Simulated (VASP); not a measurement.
# CdSiN2 (P3m1) in VASP: further runs

The runs below take CdSiN2 through single point, with PBE.

All numbers are computed with VASP 6.6.1; they aren't measurements. Logs are shortened: lines on timing, memory, paths and dates and some standing lists are left out, and cuts for length are marked.

**1. The cell of the first run**

It takes space group P3m1 (No. 156, trigonal). The conventional cell has a = 3.117 Å, b = 3.117 Å, c = 5.687 Å, α = 90.00°, β = 90.00°, γ = 120.00°. Cd (site symmetry 3m) has 4 N at 2.14 to 2.27 Å within 2.8 Å. Si (site symmetry 3m) has 4 N at 1.62 to 1.91 Å within 2.2 Å. N (site symmetry 3m) has 3 Si at 1.91 Å and 1 Cd at 2.27 Å within 2.5 Å. Within 2.2 Å of N (site symmetry 3m) lie 1 Si at 1.62 Å and 3 Cd at 2.14 Å.

**2. Single point, PBE (uniaxial z strain -1.0%)**

Contents of INCAR:

```
SYSTEM = CdSiN2
PREC = Accurate
ENCUT = 600
EDIFF = 1E-6
ISMEAR = -1
SIGMA = 0.02
LREAL = .False.
LASPH = .True.
NELM = 120
ALGO = Normal
ISIF = 2
LWAVE = .False.
LCHARG = .True.
GGA = PE
LELF = .True.
LVHAR = .True.
NBANDS = 21
GGA_COMPAT = .False.
```

Contents of KPOINTS:

```
regular mesh
0
Gamma
  12 12 4
  0 0 0
```

Contents of POSCAR:

```
CdSiN2
1.0
    3.1173230796      0.0000000000      0.0000000000
   -1.5586615398      2.6996809788      0.0000000000
    0.0000000000      0.0000000000      5.6871425087
Cd Si N
1 1 2
Direct
    0.3333333333      0.6666666667      0.0111955228
    0.6666666667      0.3333333333      0.5225606478
    0.3333333333      0.6666666667      0.4094966602
    0.6666666667      0.3333333333      0.8067471692
```

Potentials or basis: VASP PAW PBE potentials, release 64 (Cd, Si, N).

Run with:

```bash
$ cat potpaw_PBE.64/Cd/POTCAR potpaw_PBE.64/Si/POTCAR potpaw_PBE.64/N/POTCAR > POTCAR
$ mpirun -np 1 vasp_std > vasp.out
```

OUTCAR:

```text
SYSTEM = CdSiN2
   PREC = Accurate
   ENCUT = 600
   EDIFF = 1E-6
   ISMEAR = -1
   LREAL = .False.
   LASPH = .True.
   NELM = 120
   ISIF = 2
   GGA = PE

 ion  position               nearest neighbor table
   1  0.333  0.667  0.011-   4 2.14   4 2.14   4 2.14   3 2.27   2 3.31   2 3.31   2 3.31   2 3.42
                             2 3.42   2 3.42
   2  0.667  0.333  0.523-   4 1.62   3 1.91   3 1.91   3 1.91   1 3.31   1 3.31   1 3.31   1 3.42
                             1 3.42   1 3.42
   3  0.333  0.667  0.409-   2 1.91   2 1.91   2 1.91   1 2.27
   4  0.667  0.333  0.807-   2 1.62   1 2.14   1 2.14   1 2.14

  LATTYP: Found a hexagonal cell.
 ALAT       =     3.1173230796
 C/A-ratio  =     1.8243673702

  Lattice vectors:

 A1 = (   3.1173230796,   0.0000000000,   0.0000000000)
 A2 = (  -1.5586615398,   2.6996809788,   0.0000000000)
 A3 = (   0.0000000000,   0.0000000000,   5.6871425087)

Analysis of symmetry for initial positions (statically):
=====================================================================
 Subroutine PRICEL returns:
 Original cell was already a primitive cell.

 Routine SETGRP: Setting up the symmetry group for a
 hexagonal supercell.

 Subroutine GETGRP returns: Found  6 space group operations
 (whereof  6 operations were pure point group operations)
 out of a pool of 24 trial point group operations.

The static configuration has the point symmetry C_3v.

Analysis of symmetry for dynamics (positions and initial velocities):
=====================================================================
 Subroutine PRICEL returns:
 Original cell was already a primitive cell.

 Routine SETGRP: Setting up the symmetry group for a
 hexagonal supercell.

 Subroutine GETGRP returns: Found  6 space group operations
 (whereof  6 operations were pure point group operations)
 out of a pool of 24 trial point group operations.

The dynamic configuration has the point symmetry C_3v.

 Subroutine INISYM returns: Found  6 space group operations
 (whereof  6 operations are pure point group operations),
 and found     1 'primitive' translations

----------------------------------------------------------------------------------------

                                     Primitive cell

  volume of cell :      47.8617

  direct lattice vectors                    reciprocal lattice vectors
     3.117323080  0.000000000  0.000000000     0.320788053  0.185207069  0.000000000
    -1.558661540  2.699680979  0.000000000     0.000000000  0.370414137  0.000000000
     0.000000000  0.000000000  5.687142509     0.000000000  0.000000000  0.175835228

  length of vectors
     3.117323080  3.117323080  5.687142509     0.370414137  0.370414137  0.175835228

  position of ions in fractional coordinates (direct lattice)
     0.333333333  0.666666667  0.011195523
     0.666666667  0.333333333  0.522560648
     0.333333333  0.666666667  0.409496660
     0.666666667  0.333333333  0.806747169

  ion indices of the primitive-cell ions
   primitive index   ion index
                 1           1
                 2           2
                 3           3
                 4           4

----------------------------------------------------------------------------------------

 KPOINTS: regular mesh

Automatic generation of k-mesh.
 Grid dimensions read from file:
 generate k-points for:   12   12    4

 Generating k-lattice:

  Cartesian coordinates                     Fractional coordinates (reciprocal lattice)
     0.026732338  0.015433922  0.000000000     0.083333333  0.000000000  0.000000000
     0.000000000  0.030867845  0.000000000     0.000000000  0.083333333  0.000000000
     0.000000000  0.000000000  0.043958807     0.000000000  0.000000000  0.250000000

  Length of vectors
     0.030867845  0.030867845  0.043958807

  Shift w.r.t. Gamma in fractional coordinates (k-lattice)
     0.000000000  0.000000000  0.000000000

 Subroutine IBZKPT returns following result:
 ===========================================

 Found     69 irreducible k-points:

 Following reciprocal coordinates:
            Coordinates               Weight
  0.000000  0.000000  0.000000      1.000000
  0.083333 -0.000000  0.000000      6.000000
  0.166667 -0.000000  0.000000      6.000000
  0.250000 -0.000000  0.000000      6.000000
  0.333333 -0.000000  0.000000      6.000000
  0.416667  0.000000  0.000000      6.000000
[... 16 lines left out ...]
  0.166667 -0.000000  0.250000      6.000000
  0.000000  0.166667  0.250000      6.000000
 [... further k-points ...]
   k-points           NKPTS =     69   k-points in BZ     NKDIM =     69   number of bands    NBANDS=     21
   number of dos      NEDOS =    301   number of ions     NIONS =      4
   total plane-waves  NPLWV =  37632
   dimension x,y,z NGX =    28 NGY =   28 NGZ =   48
   dimension x,y,z NGXF=    56 NGYF=   56 NGZF=   96
   ions per type =               1   1   2
   NGX,Y,Z   is equivalent  to a cutoff of  14.93, 14.93, 14.03 a.u.
   NGXF,Y,Z  is equivalent  to a cutoff of  29.86, 29.86, 28.06 a.u.
 SYSTEM =  CdSiN2
   PREC   = accura    normal or accurate (medium, high low for compatibility)
   ISTART =      0    job   : 0-new  1-cont  2-samecut
   ICHARG =      2    charge: 1-file 2-atom 10-const
   ISPIN  =      1    spin polarized calculation?
   LNONCOLLINEAR =      F non collinear calculations
   LSORBIT =      F    spin-orbit coupling
   LASPH  =      T    aspherical Exc in radial PAW
   ENCUT  =  600.0 eV  44.10 Ry    6.64 a.u.   6.23  6.23 11.36*2*pi/ulx,y,z
   NELM   =    120;   NELMIN=  2; NELMDL= -5     # of ELM steps
   EDIFF  = 0.1E-05   stopping-criterion for ELM
   LREAL  =      F    real-space projection
   EDIFFG = 0.1E-04   stopping-criterion for IOM
   NSW    =      0    number of steps for IOM
   IBRION =     -1    ionic relax: 0-MD 1-quasi-New 2-CG
   NFREE  =      0    steps in history (QN), initial steepest desc. (CG)
   ISIF   =      2    stress and relaxation
   ISYM   =      2    0-nonsym 1-usesym 2-fastsym
   POTIM  = 0.5000    time-step for ionic-motion
   TEBEG  =    0.0;   TEEND  =   0.0 temperature during run
   PSTRESS=    0.0 pullay stress
   NELECT =      26.0000    total number of electrons
   NUPDOWN=      -1.0000    fix difference up-down
   EMIN   =  10.00;   EMAX   =-10.00  energy-range for DOS
   EFERMI =   0.00;   METHOD = LEGACY
   ISMEAR =    -1;   SIGMA  =   0.02  broadening in eV -4-tet -1-fermi 0-gaus
   EFERMI_NEDOS =   21; number of points for ismear=-14 and -15
   IALGO  =     38    algorithm
   IMIX   =      4    mixing-type and parameters
     AMIX     =   0.40;   BMIX     =  1.00
     AMIX_MAG =   1.60;   BMIX_MAG =  1.00
  volume/ion in A,a.u.               =      11.97        80.75
  Fermi-wavevector in a.u.,A,eV,Ry     =   1.335785  2.524267 24.277161  1.784321
  Thomas-Fermi vector in A             =   2.464462
   LORBIT       =      0    0 simple, 1 ext, 2 COOP (PROOUT), +10 PAW based schemes
   GGA     = PE    functional components
   LHFCALC =     F    Hartree Fock is set to
   AEXX    =    0.0000 exact exchange contribution
   IVDW    =     0    specifies the selected vdW correction
   LEPSILON=     F    determine dielectric tensor
   LRPA    =     F    only Hartree local field effects (RPA)
 non-spin polarized calculation
  energy-cutoff  :      600.00
  volume of cell :       47.86
 maximum number of plane-waves:      1620
 NGX is ok and might be reduce to    28
   NGX = 13   NGY = 13   NGZ = 23

 number of electron      26.0000001 magnetization

 Free energy of the ion-electron system (eV)
  ---------------------------------------------------
  ext. energy  EPLUGINS =         0.00000000
  ---------------------------------------------------
  free energy    TOTEN  =       -23.03141131 eV

  energy without entropy =      -23.03117808  energy(sigma->0) =      -23.03129470

 E-fermi :   6.0457     XC(G=0): -11.3636

 val. band max:        6.0223391182   @ k =   0.0000   0.0000   0.0000
 cond. band min:       6.4536447413   @ k =   0.0833  -0.0000   0.0000
 fundamental gap:      0.4313056232
 Fermi energy:         6.0457402861

 k-point     1 :       0.0000    0.0000    0.0000
  band No.  band energies     occupation
      1     -12.2339      2.00000
      2      -8.9429      2.00000
      3      -3.1096      2.00000
      4      -2.5911      2.00000
      5      -2.5911      2.00000
      6      -1.9455      2.00000
[... 13 lines left out ...]
     20      19.3843      0.00000
     21      19.3843      0.00000

 k-point     2 :       0.0833   -0.0000    0.0000
  band No.  band energies     occupation
      1     -12.1439      2.00000
      2      -8.9073      2.00000
      3      -3.0323      2.00000
      4      -2.6100      2.00000
      5      -2.5412      2.00000
      6      -1.9194      2.00000
[... 13 lines left out ...]
     20      18.2318      0.00000
     21      18.9485      0.00000

 k-point     3 :       0.1667   -0.0000    0.0000
  band No.  band energies     occupation
      1     -11.8816      2.00000
      2      -8.8135      2.00000
      3      -2.9300      2.00000
      4      -2.5583      2.00000
      5      -2.4110      2.00000
      6      -2.0438      2.00000
[... 13 lines left out ...]
     20      17.0028      0.00000
     21      18.1980      0.00000

 k-point     4 :       0.2500   -0.0000    0.0000
  band No.  band energies     occupation
      1     -11.4740      2.00000
      2      -8.7002      2.00000
      3      -2.9997      2.00000
      4      -2.4107      2.00000
      5      -2.2756      2.00000
      6      -2.2592      2.00000
[... 13 lines left out ...]
     20      17.1702      0.00000
     21      17.5046      0.00000

 k-point     5 :       0.3333   -0.0000    0.0000
  band No.  band energies     occupation
      1     -10.9794      2.00000
      2      -8.6225      2.00000
      3      -3.2498      2.00000
      4      -2.8145      2.00000
      5      -2.2338      2.00000
      6      -2.1197      2.00000
[... 13 lines left out ...]
     20      17.1027      0.00000
     21      17.4606      0.00000

 k-point     6 :       0.4167    0.0000    0.0000
  band No.  band energies     occupation
      1     -10.5193      2.00000
      2      -8.6210      2.00000
      3      -3.7755      2.00000
      4      -2.9698      2.00000
      5      -2.2463      2.00000
      6      -1.9988      2.00000
[... 13 lines left out ...]
     20      17.3052      0.00000
     21      17.9136      0.00000

 k-point     7 :       0.5000   -0.0000    0.0000
  band No.  band energies     occupation
      1     -10.3129      2.00000
      2      -8.6471      2.00000
      3      -4.0179      2.00000
      4      -2.9959      2.00000
      5      -2.2552      2.00000
      6      -1.9492      2.00000
[... 13 lines left out ...]
     20      17.5769      0.00000
     21      17.7344      0.00000
[... 291 lines left out ...]
      1     -12.1859      2.00000
      2      -9.0740      2.00000
      3      -3.3189      2.00000
      4      -2.5919      2.00000
      5      -2.5919      2.00000
      6      -1.8865      2.00000
[... 13 lines left out ...]
     20      19.0367      0.00000
     21      19.0367      0.00000

 k-point    21 :       0.0833   -0.0000    0.2500
  band No.  band energies     occupation
      1     -12.0970      2.00000
      2      -9.0312      2.00000
      3      -3.2630      2.00000
      4      -2.6103      2.00000
      5      -2.5432      2.00000
      6      -1.9455      2.00000
[... 13 lines left out ...]
     20      18.4122      0.00000
     21      18.7943      0.00000

 k-point    22 :       0.0000    0.0833    0.2500
  band No.  band energies     occupation
      1     -12.0969      2.00000
      2      -9.0316      2.00000
      3      -3.2626      2.00000
      4      -2.6059      2.00000
      5      -2.5417      2.00000
      6      -1.9475      2.00000
[... 13 lines left out ...]
     20      18.3471      0.00000
     21      18.7930      0.00000

 k-point    23 :       0.1667   -0.0000    0.2500
  band No.  band energies     occupation
      1     -11.8379      2.00000
      2      -8.9168      2.00000
      3      -3.1584      2.00000
      4      -2.6205      2.00000
      5      -2.4163      2.00000
      6      -2.0772      2.00000
[... 13 lines left out ...]
     20      17.3183      0.00000
     21      18.0979      0.00000

 k-point    24 :       0.0000    0.1667    0.2500
  band No.  band energies     occupation
      1     -11.8373      2.00000
      2      -8.9196      2.00000
      3      -3.1609      2.00000
      4      -2.5756      2.00000
      5      -2.4126      2.00000
      6      -2.0873      2.00000
[... 13 lines left out ...]
     20      17.1372      0.00000
     21      18.2345      0.00000

 [... further k-points ...]

------------------------ aborting loop because EDIFF is reached ----------------------------------------

  FORCE on cell =-STRESS in cart. coord.  units (eV):
  Direction    XX          YY          ZZ          XY          YZ          ZX
  --------------------------------------------------------------------------------------
  -------------------------------------------------------------------------------------
  Total        1.7704113      1.7704113      3.1796217     -0.0000000      0.0000000      0.0000000
  in kB       59.2647407     59.2647407    106.4382357     -0.0000000      0.0000000      0.0000000
  external PRESSURE =      74.9892390 kB  Pullay stress =       0.0000000 kB

 VOLUME and BASIS-vectors are now :
 -----------------------------------------------------------------------------
  energy-cutoff  :      600.00
  volume of cell :       47.86
      direct lattice vectors                 reciprocal lattice vectors
     3.117323080  0.000000000  0.000000000     0.320788053  0.185207069  0.000000000
    -1.558661540  2.699680979  0.000000000     0.000000000  0.370414137  0.000000000
     0.000000000  0.000000000  5.687142509     0.000000000  0.000000000  0.175835228

 POSITION                                       TOTAL-FORCE (eV/Angst)
 -----------------------------------------------------------------------------------
     -0.00000      1.79979      0.06367         0.000000      0.000000      0.278162
      1.55866      0.89989      2.97188         0.000000      0.000000     -0.330151
     -0.00000      1.79979      2.32887        -0.000000     -0.000000     -0.065763
      1.55866      0.89989      4.58809         0.000000      0.000000      0.117751
 -----------------------------------------------------------------------------------
    total drift:                                0.000000     -0.000000      0.000493

  FREE ENERGIE OF THE ION-ELECTRON SYSTEM (eV)
  ---------------------------------------------------
  free  energy   TOTEN  =       -23.0314113106 eV

  energy  without entropy=      -23.0311780839  energy(sigma->0) =      -23.03129470
```

It took 2.2 min on 1 thread of Intel Xeon 8259CL, shared host; peak memory 0.24 GiB.

Results:

* Free energy: -23.0314 eV
* Pressure: 7.5 GPa
* Largest force: 0.330 eV/Å
* Band gap on the k mesh: zero (filled and empty bands touch)

Forces in eV/Å, atoms in the order of the input:
```
Cd   0.000  0.000  0.278
Si   0.000  0.000 -0.330
N    0.000  0.000 -0.066
N    0.000  0.000  0.118
```

Levels at points of the mesh, in eV from the Fermi level:
| k point | band 9 | band 10 | band 11 | band 12 | band 13 | band 14 | band 15 | band 16 | band 17 | band 18 |
| --- | --- | --- | --- | --- | --- | --- | --- | --- | --- | --- |
| (0.00, 0.00, 0.00) | -4.27 | -4.27 | -2.78 | -0.30 | -0.02 | -0.02 | 2.64 | 6.27 | 6.27 | 6.55 |
| (0.50, 0.00, 0.00) | -5.53 | -5.32 | -4.16 | -3.60 | -0.68 | 1.41 | 4.08 | 4.91 | 6.99 | 8.21 |
| (0.00, 0.00, 0.50) | -5.14 | -4.20 | -4.20 | -0.12 | -0.12 | 1.11 | 2.43 | 6.16 | 6.33 | 6.33 |
| (0.50, 0.00, 0.50) | -5.34 | -5.24 | -3.65 | -2.99 | -0.97 | 1.25 | 3.22 | 4.75 | 6.81 | 9.28 |

Caveat: the cell differs from its parent crystal (uniaxial z strain -1.0%); the cell stands under pressure; semilocal functionals underestimate gaps, and a narrow one can read as zero.

**3. Single point, PBE**

This run uses another cell than the first one, of 12.09 Å³/atom.

Contents of INCAR:

```
SYSTEM = CdSiN2
PREC = Accurate
ENCUT = 600
EDIFF = 1E-6
ISMEAR = -1
SIGMA = 0.02
LREAL = .FALSE.
LASPH = .TRUE.
NELM = 120
ALGO = Normal
ISIF = 2
LWAVE = .FALSE.
LCHARG = .TRUE.
GGA = PE
LELF = .TRUE.
LVHAR = .TRUE.
NBANDS = 21
GGA_COMPAT = .FALSE.
```

Contents of KPOINTS:

```
Automatic mesh
0
G
  12 12 4
  0 0 0
```

Contents of POSCAR:

```
CdSiN2
1.0
    3.1173230796      0.0000000000      0.0000000000
   -1.5586615398      2.6996809788      0.0000000000
    0.0000000000      0.0000000000      5.7445883927
Cd Si N
1 1 2
Direct
    0.3333333333      0.6666666667      0.0107310088
    0.6666666667      0.3333333333      0.5236034729
    0.3333333333      0.6666666667      0.4099277696
    0.6666666667      0.3333333333      0.8057377487
```

Potentials or basis: VASP PAW PBE potentials, release 64 (Cd, Si, N).

Run with:

```bash
$ cat potpaw_PBE.64/Cd/POTCAR potpaw_PBE.64/Si/POTCAR potpaw_PBE.64/N/POTCAR > POTCAR
$ mpirun -np 1 vasp_std > vasp.out
```

Run time: 2.6 min. Hardware: 1 thread of Intel Xeon 8259CL, shared host; peak memory 0.24 GiB.

The run converged. Its results:

| Item | Value |
| --- | --- |
| Free energy | -23.0545 eV |
| Pressure | 5.5 GPa |
| Largest force | 0.318 eV/Å |
| Band gap on the k mesh | zero (filled and empty bands touch) |

Forces on the atoms (eV/Å):
```
Cd   0.000  0.000  0.286
Si   0.000  0.000 -0.318
N    0.000  0.000 -0.075
N    0.000  0.000  0.108
```

Stress tensor (GPa, compression positive):
```
4.93 0.00 0.00
0.00 4.93 0.00
0.00 0.00 6.53
```

Levels at points of the mesh, in eV from the Fermi level:
```tsv
k point	band 11	band 12	band 13	band 14	band 15	band 16
(0.00, 0.00, 0.00)	-2.82	-0.39	-0.02	-0.02	2.57	6.30
(0.50, 0.00, 0.00)	-4.17	-3.58	-0.68	1.44	3.99	4.81
(0.00, 0.00, 0.50)	-4.14	-0.12	-0.12	1.12	2.27	6.11
(0.50, 0.00, 0.50)	-3.68	-2.99	-0.95	1.26	3.15	4.62
```

Caveat: the cell stands under pressure; semilocal functionals underestimate gaps, and a narrow one can read as zero.

[end of part 1 of 2]

The gap in the log of VASP goes by the Fermi energy; the results here count the filled bands.